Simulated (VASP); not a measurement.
# HC16 (a cell with a defect) in VASP: notebook

Runs on HC16 (a cell with a defect). Level: PBE. Tasks: single point.

Program: VASP 6.6.1. These are calculated values, not measurements. Logs are shortened: lines on timing, memory, paths and dates and some standing lists are left out, and cuts for length are marked.

**1. The cell of the first run**

The cell holds a defect, 17 atoms: a = 5.049 Å, b = 5.049 Å, c = 5.049 Å, α = 60.00°, β = 60.00°, γ = 60.00°.

**2. Single point, PBE**

INCAR

```
SYSTEM = HC16
PREC = Accurate
ENCUT = 520
EDIFF = 1E-6
ISMEAR = 0
SIGMA = 0.02
LREAL = .False.
LASPH = .True.
NELM = 120
ALGO = Normal
ISIF = 2
LWAVE = .False.
LCHARG = .False.
GGA = PE
NELECT = 64.0
NBANDS = 46
GGA_COMPAT = .False.
```

KPOINTS

```
Automatic mesh
0
Gamma
  3 3 3
  0 0 0
```

POSCAR

```
HC16
1.0
    0.0000000000      3.5700000000      3.5700000000
    3.5700000000      0.0000000000      3.5700000000
    3.5700000000      3.5700000000      0.0000000000
C H
16 1
Direct
    0.0087364146     -0.0047985994     -0.0064627451
    0.1332957983      0.1197240896      0.1211481793
    0.0076656863     -0.0035357143      0.4946805322
    0.1319939776      0.1207950980      0.6200186275
    0.0177572829      0.4977477591     -0.0049004202
    0.1319417367      0.6225971989      0.1257184874
    0.0076955182      0.4946462185      0.4991422969
    0.1320236695      0.6233488796      0.6207385154
    0.5059161064     -0.0034774510     -0.0110359944
    0.6307232493      0.1107806723      0.1195731092
    0.5051218487     -0.0035630252      0.4939439776
    0.6338333333      0.1207350140      0.6155459384
    0.4952288515      0.4898647059     -0.0171831933
    0.6385543417      0.6332686275      0.1318630252
    0.5059766106      0.4963295518      0.4976021008
    0.6320929972      0.6224952381      0.6170313725
    0.7196771709      0.4096141457      0.0566214286
```

Potentials or basis: VASP PAW PBE potentials, release 64 (C, H).

Started as:

```console
$ cat potpaw_PBE.64/C/POTCAR potpaw_PBE.64/H/POTCAR > POTCAR
$ mpirun -np 1 vasp_std > vasp.out
```

OUTCAR:

```text
SYSTEM = HC16
   PREC = Accurate
   ENCUT = 520
   EDIFF = 1E-6
   ISMEAR = 0
   LREAL = .False.
   LASPH = .True.
   NELM = 120
   ISIF = 2
   GGA = PE
   NELECT = 64.0

 ion  position               nearest neighbor table
   1  0.009  0.995  0.994-   6 1.54   4 1.54   2 1.55  10 1.56
   2  0.133  0.120  0.121-   9 1.54   3 1.54   1 1.55   5 1.56
   3  0.008  0.996  0.495-   8 1.54   2 1.54  12 1.54   4 1.54
   4  0.132  0.121  0.620-  11 1.54   1 1.54   7 1.54   3 1.54
   5  0.018  0.498  0.995-   6 1.52   8 1.54   2 1.56  14 1.57
   6  0.132  0.623  0.126-  13 1.50   5 1.52   1 1.54   7 1.54
   7  0.008  0.495  0.499-   6 1.54   4 1.54   8 1.54  16 1.55
   8  0.132  0.623  0.621-   3 1.54  15 1.54   5 1.54   7 1.54
   9  0.506  0.997  0.989-  14 1.50  10 1.52   2 1.54  12 1.54
  10  0.631  0.111  0.120-   9 1.52  11 1.54   1 1.56  13 1.57
  11  0.505  0.996  0.494-   4 1.54  16 1.54  10 1.54  12 1.54
  12  0.634  0.121  0.616-   9 1.54   3 1.54  11 1.54  15 1.55
  13  0.495  0.490  0.983-  17 1.18   6 1.50  16 1.51  10 1.57  14 1.80
  14  0.639  0.633  0.132-  17 1.18   9 1.50  15 1.51   5 1.57  13 1.80
  15  0.506  0.496  0.498-  14 1.51  16 1.53   8 1.54  12 1.55
  16  0.632  0.622  0.617-  13 1.51  15 1.53  11 1.54   7 1.55
  17  0.720  0.410  0.057-  14 1.18  13 1.18

  LATTYP: Found a face centered cubic cell.
 ALAT       =     7.1400000000

  Lattice vectors:

 A1 = (   0.0000000000,   3.5700000000,   3.5700000000)
 A2 = (   3.5700000000,   0.0000000000,   3.5700000000)
 A3 = (   3.5700000000,   3.5700000000,   0.0000000000)

Analysis of symmetry for initial positions (statically):
=====================================================================
 Subroutine PRICEL returns:
 Original cell was already a primitive cell.

 Routine SETGRP: Setting up the symmetry group for a
 face centered cubic supercell.

 Subroutine GETGRP returns: Found  1 space group operations
 (whereof  1 operations were pure point group operations)
 out of a pool of 48 trial point group operations.

The static configuration has the point symmetry C_1 .

Analysis of symmetry for dynamics (positions and initial velocities):
=====================================================================
 Subroutine PRICEL returns:
 Original cell was already a primitive cell.

 Routine SETGRP: Setting up the symmetry group for a
 face centered cubic supercell.

 Subroutine GETGRP returns: Found  1 space group operations
 (whereof  1 operations were pure point group operations)
 out of a pool of 48 trial point group operations.

The dynamic configuration has the point symmetry C_1 .

 Subroutine INISYM returns: Found  1 space group operations
 (whereof  1 operations are pure point group operations),
 and found     1 'primitive' translations

----------------------------------------------------------------------------------------

                                     Primitive cell

  volume of cell :      90.9986

  direct lattice vectors                    reciprocal lattice vectors
     0.000000000  3.570000000  3.570000000    -0.140056022  0.140056022  0.140056022
     3.570000000  0.000000000  3.570000000     0.140056022 -0.140056022  0.140056022
     3.570000000  3.570000000  0.000000000     0.140056022  0.140056022 -0.140056022

  length of vectors
     5.048742418  5.048742418  5.048742418     0.242584147  0.242584147  0.242584147

  position of ions in fractional coordinates (direct lattice)
     0.008736415  0.995201401  0.993537255
     0.133295798  0.119724090  0.121148179
     0.007665686  0.996464286  0.494680532
     0.131993978  0.120795098  0.620018628
     0.017757283  0.497747759  0.995099580
     0.131941737  0.622597199  0.125718487
[... 9 lines left out ...]
     0.632092997  0.622495238  0.617031373
     0.719677171  0.409614146  0.056621429

  ion indices of the primitive-cell ions
   primitive index   ion index
                 1           1
                 2           2
                 3           3
                 4           4
                 5           5
                 6           6
[... 9 lines left out ...]
                16          16
                17          17

----------------------------------------------------------------------------------------

 KPOINTS: Automatic mesh

Automatic generation of k-mesh.
 Grid dimensions read from file:
 generate k-points for:    3    3    3

 Generating k-lattice:

  Cartesian coordinates                     Fractional coordinates (reciprocal lattice)
    -0.046685341  0.046685341  0.046685341     0.333333333  0.000000000  0.000000000
     0.046685341 -0.046685341  0.046685341     0.000000000  0.333333333  0.000000000
     0.046685341  0.046685341 -0.046685341     0.000000000  0.000000000  0.333333333

  Length of vectors
     0.080861382  0.080861382  0.080861382

  Shift w.r.t. Gamma in fractional coordinates (k-lattice)
     0.000000000  0.000000000  0.000000000

 Subroutine IBZKPT returns following result:
 ===========================================

 Found     14 irreducible k-points:

 Following reciprocal coordinates:
            Coordinates               Weight
  0.000000  0.000000  0.000000      1.000000
  0.333333  0.000000  0.000000      2.000000
  0.000000  0.333333  0.000000      2.000000
  0.000000  0.000000  0.333333      2.000000
  0.333333  0.333333  0.333333      2.000000
  0.333333  0.333333  0.000000      2.000000
  0.000000  0.333333  0.333333      2.000000
  0.333333  0.000000  0.333333      2.000000
 -0.333333  0.333333  0.000000      2.000000
  0.000000 -0.333333  0.333333      2.000000
  0.333333  0.000000 -0.333333      2.000000
  0.333333  0.333333 -0.333333      2.000000
 -0.333333  0.333333 -0.333333      2.000000
  0.333333 -0.333333 -0.333333      2.000000
   k-points           NKPTS =     14   k-points in BZ     NKDIM =     14   number of bands    NBANDS=     46
   number of dos      NEDOS =    301   number of ions     NIONS =     17
   total plane-waves  NPLWV =  64000
   dimension x,y,z NGX =    40 NGY =   40 NGZ =   40
   dimension x,y,z NGXF=    80 NGYF=   80 NGZF=   80
   ions per type =              16   1
   NGX,Y,Z   is equivalent  to a cutoff of  13.17, 13.17, 13.17 a.u.
   NGXF,Y,Z  is equivalent  to a cutoff of  26.34, 26.34, 26.34 a.u.
 SYSTEM =  HC16
   PREC   = accura    normal or accurate (medium, high low for compatibility)
   ISTART =      0    job   : 0-new  1-cont  2-samecut
   ICHARG =      2    charge: 1-file 2-atom 10-const
   ISPIN  =      1    spin polarized calculation?
   LNONCOLLINEAR =      F non collinear calculations
   LSORBIT =      F    spin-orbit coupling
   LASPH  =      T    aspherical Exc in radial PAW
   ENCUT  =  520.0 eV  38.22 Ry    6.18 a.u.   9.39  9.39  9.39*2*pi/ulx,y,z
   NELM   =    120;   NELMIN=  2; NELMDL= -5     # of ELM steps
   EDIFF  = 0.1E-05   stopping-criterion for ELM
   LREAL  =      F    real-space projection
   EDIFFG = 0.1E-04   stopping-criterion for IOM
   NSW    =      0    number of steps for IOM
   IBRION =     -1    ionic relax: 0-MD 1-quasi-New 2-CG
   NFREE  =      0    steps in history (QN), initial steepest desc. (CG)
   ISIF   =      2    stress and relaxation
   ISYM   =      2    0-nonsym 1-usesym 2-fastsym
   POTIM  = 0.5000    time-step for ionic-motion
   TEBEG  =    0.0;   TEEND  =   0.0 temperature during run
   PSTRESS=    0.0 pullay stress
   NELECT =      64.0000    total number of electrons
   NUPDOWN=      -1.0000    fix difference up-down
   EMIN   =  10.00;   EMAX   =-10.00  energy-range for DOS
   EFERMI =   0.00;   METHOD = LEGACY
   ISMEAR =     0;   SIGMA  =   0.02  broadening in eV -4-tet -1-fermi 0-gaus
   EFERMI_NEDOS =   21; number of points for ismear=-14 and -15
   IALGO  =     38    algorithm
   IMIX   =      4    mixing-type and parameters
     AMIX     =   0.40;   BMIX     =  1.00
     AMIX_MAG =   1.60;   BMIX_MAG =  1.00
  volume/ion in A,a.u.               =       5.35        36.12
  Fermi-wavevector in a.u.,A,eV,Ry     =   1.455872  2.751200 28.838420  2.119564
  Thomas-Fermi vector in A             =   2.572856
   LORBIT       =      0    0 simple, 1 ext, 2 COOP (PROOUT), +10 PAW based schemes
   GGA     = PE    functional components
   LHFCALC =     F    Hartree Fock is set to
   AEXX    =    0.0000 exact exchange contribution
   IVDW    =     0    specifies the selected vdW correction
   LEPSILON=     F    determine dielectric tensor
   LRPA    =     F    only Hartree local field effects (RPA)
 non-spin polarized calculation
 Gauss-broadening in eV      SIGMA  =   0.02
  energy-cutoff  :      520.00
  volume of cell :       91.00
 maximum number of plane-waves:      2453
 NGX is ok and might be reduce to    40

 number of electron      64.0000001 magnetization

 Free energy of the ion-electron system (eV)
  ---------------------------------------------------
  ext. energy  EPLUGINS =         0.00000000
  ---------------------------------------------------
  free energy    TOTEN  =      -155.22194589 eV

  energy without entropy =     -155.22194589  energy(sigma->0) =     -155.22194589

 E-fermi :  10.0478     XC(G=0): -13.2420

 val. band max:        9.8914854086   @ k =   0.0000   0.0000   0.0000
 cond. band min:      12.4717177043   @ k =   0.0000   0.0000   0.0000
 fundamental gap:      2.5802322957
 Fermi energy:        10.0478395523

 k-point     1 :       0.0000    0.0000    0.0000
  band No.  band energies     occupation
      1     -11.9897      2.00000
      2      -6.9390      2.00000
      3      -6.0152      2.00000
      4      -5.9366      2.00000
      5      -5.8841      2.00000
      6      -4.7858      2.00000
[... 36 lines left out ...]
     43      17.6817      0.00000
     44      18.0508      0.00000

 k-point     2 :       0.3333    0.0000    0.0000
  band No.  band energies     occupation
      1     -11.2764      2.00000
      2      -8.9366      2.00000
      3      -6.6901      2.00000
      4      -6.1697      2.00000
      5      -5.9237      2.00000
      6      -5.2182      2.00000
[... 556 lines left out ...]
 k-point    14 :       0.3333   -0.3333   -0.3333
  band No.  band energies     occupation
      1     -10.2211      2.00000
      2      -9.3402      2.00000
      3      -8.8524      2.00000
      4      -6.9747      2.00000
      5      -6.6883      2.00000
      6      -4.6086      2.00000
[... 36 lines left out ...]
     43      19.2663      0.00000
     44      19.4827      0.00000
 [bands above 44 left out]

------------------------ aborting loop because EDIFF is reached ----------------------------------------

  FORCE on cell =-STRESS in cart. coord.  units (eV):
  Direction    XX          YY          ZZ          XY          YZ          ZX
  --------------------------------------------------------------------------------------
  -------------------------------------------------------------------------------------
  Total       -5.8499855     -5.8435064     -5.5887941      2.0866156      2.5974655      2.5927008
  in kB     -102.9984590   -102.8843845    -98.3997625     36.7382434     45.7325830     45.6486925
  external PRESSURE =    -101.4275353 kB  Pullay stress =       0.0000000 kB

 VOLUME and BASIS-vectors are now :
 -----------------------------------------------------------------------------
  energy-cutoff  :      520.00
  volume of cell :       91.00
      direct lattice vectors                 reciprocal lattice vectors
     0.000000000  3.570000000  3.570000000    -0.140056022  0.140056022  0.140056022
     3.570000000  0.000000000  3.570000000     0.140056022 -0.140056022  0.140056022
     3.570000000  3.570000000  0.000000000     0.140056022  0.140056022 -0.140056022

 POSITION                                       TOTAL-FORCE (eV/Angst)
 -----------------------------------------------------------------------------------
      7.09980      3.57812      3.58406         0.002981     -0.003085     -0.002156
      0.85991      0.90837      0.90328         0.004060     -0.002076      0.002000
      5.32339      1.79338      3.58474         0.003972     -0.001094      0.003538
      2.64471      2.68469      0.90246        -0.000064     -0.005419     -0.000338
      5.32946      3.61590      1.84035        -0.003685      0.003819     -0.000988
      2.67149      0.91985      2.69370         0.002791      0.003067     -0.002329
[... 9 lines left out ...]
      4.42511      4.45937      4.47888        -0.006446     -0.002262      0.005450
      1.66446      2.77139      4.03157        -0.016910      0.017399     -0.001776
 -----------------------------------------------------------------------------------
    total drift:                                0.000033      0.000018      0.000068

  FREE ENERGIE OF THE ION-ELECTRON SYSTEM (eV)
  ---------------------------------------------------
  free  energy   TOTEN  =      -155.2219458928 eV

  energy  without entropy=     -155.2219458928  energy(sigma->0) =     -155.22194589
```

Wall time 75 s (1 thread of Intel Xeon (Emerald Rapids), shared host); peak memory 0.25 GiB.

What came out:

```
Free energy   : -155.2219 eV
Largest force : 0.024 eV/Å
```

Forces in eV/Å, atoms in the order of the input:
```
C    0.003 -0.003 -0.002
C    0.004 -0.002  0.002
C    0.004 -0.001  0.004
C    0.000 -0.005  0.000
C   -0.004  0.004 -0.001
C    0.003  0.003 -0.002
C   -0.002 -0.002 -0.004
C    0.000  0.002  0.000
C    0.000 -0.004  0.002
C    0.000  0.003  0.001
C   -0.002 -0.003  0.002
C    0.002 -0.002  0.005
C    0.011 -0.002 -0.004
C    0.003 -0.009  0.000
C    0.002  0.005 -0.006
C   -0.006 -0.002  0.005
H   -0.017  0.017 -0.002
```

Caveat: the k points lie up to 0.51 Å⁻¹ apart; the cell carries a net charge on a neutralising background, which shifts energy and pressure; the cell is charged against a uniform background, so pressure and absolute levels hang on convention.

**3. Single point, PBE**

INCAR

```
  PREC = Accurate
  ENCUT = 520
  EDIFF = 1E-6
  ISMEAR = 0
  SIGMA = 0.02
  LREAL = F
  LASPH = T
  NELM = 120
  ALGO = Normal
  ISIF = 2
  LWAVE = F
  LCHARG = F
  GGA = PE
  NELECT = 64.0
  NBANDS = 46
  GGA_COMPAT = F
```

KPOINTS

```
Automatic mesh
0
Gamma
  3 3 3
```

POSCAR

```
HC16
1.0
    0.0000000000      3.5700000000      3.5700000000
    3.5700000000      0.0000000000      3.5700000000
    3.5700000000      3.5700000000      0.0000000000
C H
16 1
Direct
    0.0131273109     -0.0053810924     -0.0106026611
    0.1348610644      0.1190610644      0.1182280112
    0.0140637255     -0.0051802521      0.4919043417
    0.1392721289      0.1190359944      0.6161197479
    0.0169533613      0.4946838936     -0.0096287115
    0.1362438375      0.6206684874      0.1164239496
    0.0184130252      0.4928401961      0.4918774510
    0.1401410364      0.6216799720      0.6162707283
    0.5085448179     -0.0052689076     -0.0098991597
    0.6390072829      0.1087436975      0.1148638655
    0.5130334734     -0.0066522409      0.4927491597
    0.6407782913      0.1180455182      0.6173359944
    0.5021137255      0.4881086835     -0.0208728291
    0.6513798319      0.6314868347      0.1229148459
    0.5147661064      0.4959845938      0.5016913165
    0.6452149860      0.6206782913      0.6159161064
    0.5782578431      0.4067219888      0.2016763305
```

Potentials or basis: VASP PAW PBE potentials, release 64 (C, H).

Started as:

```console
$ cat potpaw_PBE.64/C/POTCAR potpaw_PBE.64/H/POTCAR > POTCAR
$ mpirun -np 1 vasp_std > vasp.out
```

Run time: 50 s. Hardware: 1 thread of Intel Xeon 8481C, shared host; peak memory 0.25 GiB.

It converged, with:

```
Free energy   : -155.2215 eV
Largest force : 0.066 eV/Å
```

Forces on the atoms (eV/Å):
```
C   -0.003  0.025  0.044
C   -0.043 -0.017  0.005
C   -0.028  0.002 -0.013
C    0.011  0.041  0.026
C   -0.056 -0.015  0.003
C    0.004  0.024  0.042
C    0.009  0.039  0.029
C   -0.031  0.001 -0.013
C   -0.018 -0.053 -0.034
C    0.029  0.006  0.011
C    0.036  0.008 -0.001
C    0.002 -0.031 -0.041
C    0.017 -0.015  0.002
C    0.009 -0.026 -0.030
C   -0.004 -0.038 -0.041
C    0.042  0.010  0.008
H    0.023  0.040  0.001
```

Levels at points of the mesh, in eV from the Fermi level:
| k point | band 28 | band 29 | band 30 | band 31 | band 32 | band 33 | band 34 | band 35 | band 36 | band 37 |
| --- | --- | --- | --- | --- | --- | --- | --- | --- | --- | --- |
| (0.00, 0.00, 0.00) | -2.91 | -2.79 | -0.47 | -0.33 | -0.18 | 2.37 | 3.18 | 4.10 | 4.32 | 4.62 |

Caveat: the k points lie up to 0.51 Å⁻¹ apart; the cell carries a net charge on a neutralising background, which shifts energy and pressure; the cell is charged against a uniform background, so pressure and absolute levels hang on convention.
